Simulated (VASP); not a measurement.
Here is a VASP 6.6.1 calculation.

File INCAR:

```
ALGO = Normal ; EDIFF = 1E-7
EDIFFG = -0.04 ; ENCUT = 500
GGA = PE ; GGA_COMPAT = F
IBRION = 2 ; ISIF = 3
ISMEAR = 0 ; LASPH = T
LCHARG = F ; LREAL = F
LWAVE = F ; NELM = 120
NELMIN = 4 ; NSW = 90
PREC = Accurate ; SIGMA = 0.1
```

File KPOINTS:

```
k-points
0
Gamma
  4 4 4
```

File POSCAR:

```
Te2Mo
1.0
    0.0000000000      3.5719512200      3.5719512200
    3.5719512200      0.0000000000      3.5719512200
    3.5719512200      3.5719512200      0.0000000000
Te Mo
2 1
Direct
    0.2500000000      0.2500000000      0.2500000000
    0.7500000000      0.7500000000      0.7500000000
    0.0000000000      0.0000000000      0.0000000000
```

Potentials or basis: VASP PAW PBE potentials, release 64 (Te, Mo_sv).

Run with:

```bash
$ cat potpaw_PBE.64/Te/POTCAR potpaw_PBE.64/Mo_sv/POTCAR > POTCAR
$ mpirun -np 1 vasp_std > vasp.out
```

(1) Predict the relaxed cell.

(2) Predict the space group after relaxing (to 0.05 Å).

(3) Predict the band gap on the k mesh.

(4) What does it give for the relaxed volume?

Answers

(1) a = 4.723 Å, b = 4.723 Å, c = 4.723 Å, α = 60.00°, β = 60.00°, γ = 60.00°.

(2) Fm-3m (No. 225).

(3) zero (band 13 reaches 8.79 eV, above the bottom of band 14 at 8.10 eV).

(4) 24.83 Å³/atom.

Caveat: the k points lie up to 0.41 Å⁻¹ apart in the final cell; the volume moved by over 15 % at a fixed basis, so the end points are rough; spin-orbit coupling is left out, which moves the levels of the heavy elements.

Run time: the PBE cell relaxation behind this (3 atoms in its input) took 63 s of wall time on one MPI rank of Intel Xeon Platinum 8488C (Sapphire Rapids). The host was shared with other jobs.
